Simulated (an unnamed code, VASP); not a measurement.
# One calculation of SnO2, two programs

Contents of INCAR:

```
SYSTEM = SnO2
PREC     = Accurate       ! precision mode
ENCUT    = 520            ! plane-wave cutoff, eV
EDIFF    = 1E-6           ! SCF threshold, eV
ISMEAR   = 0              ! smearing method
SIGMA    = 0.02           ! smearing width, eV
LREAL    = .False.        ! projectors in reciprocal space
LASPH    = .True.         ! aspherical terms in the spheres
NELM     = 80             ! most SCF steps
ALGO     = Normal         ! electronic algorithm
ISIF     = 2              ! what is computed and relaxed
LWAVE    = .False.        ! write WAVECAR
LCHARG   = .False.        ! write CHGCAR
GGA      = PS             ! functional
NBANDS   = 35             ! bands
```

The input KPOINTS:

```
regular mesh
0
Gamma
  6 6 8
  0 0 0
```

The input POSCAR:

```
SnO2
1.0
    4.9114933134      0.0000000000      0.0000000000
    0.0000000000      4.9114933134      0.0000000000
    0.0000000000      0.0000000000      3.1519808482
Sn O
2 4
Direct
    0.5000000000      0.5000000000      0.5000000000
    0.0000000000      0.0000000000      0.0000000000
    0.1930842408      0.8069157592      0.5000000000
    0.8069157592      0.1930842408      0.5000000000
    0.3069157592      0.3069157592      0.0000000000
    0.6930842408      0.6930842408      0.0000000000
```

Input for the unnamed code:

```yaml
crystal:
  lattice:
    - [4.9114933134, 0.0, 0.0]
    - [0.0, 4.9114933134, 0.0]
    - [0.0, 0.0, 3.1519808482]
  atoms:
    - { symbol: Sn, position: [0.5, 0.5, 0.5] }
    - { symbol: Sn, position: [0.0, 0.0, 0.0] }
    - { symbol: O, position: [0.1930842408, 0.8069157592, 0.5] }
    - { symbol: O, position: [0.8069157592, 0.1930842408, 0.5] }
    - { symbol: O, position: [0.3069157592, 0.3069157592, 0.0] }
    - { symbol: O, position: [0.6930842408, 0.6930842408, 0.0] }
basis:
  ecutwfc: 420
kpoints:
  mp_grid: { grid: [6, 6, 8] }
  band_path: { path: [VBM, CBM], npoints: 2 }
hamiltonian:
  xc: pbesol
scf:
  occupations: { method: gaussian, width: 0.02 }
output:
  forces: true
  stress: true
  eigenvalues: true
checkpoint:
  read: start.run
  write: ck
  compress: false
  write_wavefunctions: false
  write_every: 100000
```

Alike in both runs: task single point; functional PBEsol; k mesh 6 × 6 × 8; occupations gaussian, width 0.02 eV; no spin polarisation.

|  | VASP | unnamed code |
| --- | --- | --- |
| version | VASP 6.6.1 | unnamed code |
| potentials or method | VASP PAW PBE potentials, release 64 (Sn_d, O) | scalar-relativistic, plane waves, PAW |
| plane-wave cutoff (eV) | 520 | 420 |
| valence electrons in the cell | 52 | 52 |

The unnamed code gave:

* gap on the k mesh at the Fermi level (eV): 0.70
* least direct gap on the mesh (eV): 0.70
* pressure (GPa): -5.1
* traceless stress, the component that is largest in VASP (GPa): 5.08
* rms of the force components (eV/Å): 0.000

Problem. What did VASP give for the same quantities?

Solution. gap on the k mesh at the Fermi level (eV): 0.69; least direct gap on the mesh (eV): 0.69; pressure (GPa): -4.6; traceless stress, the component that is largest in VASP (GPa): 5.35; rms of the force components (eV/Å): 0.014.

VASP's potentials were made for PBE, not for PBEsol. Atom by atom the forces differ by 0.014 eV/Å (rms over components).

How long it took:

- unnamed code: 6.8 s of wall time on 1 thread of an Intel Xeon Platinum 8488C (Sapphire Rapids), started by `dft run input.yaml --threads 1 --pin off --max-ram 2560MiB --backend cpu --events-out ev --progress --plain --runs-dir out`.

Each time is that of a single run on a host shared with other jobs, which can slow it. A time includes anything else that the run computed. The unnamed code was a development build. These times show the scale of the cost.
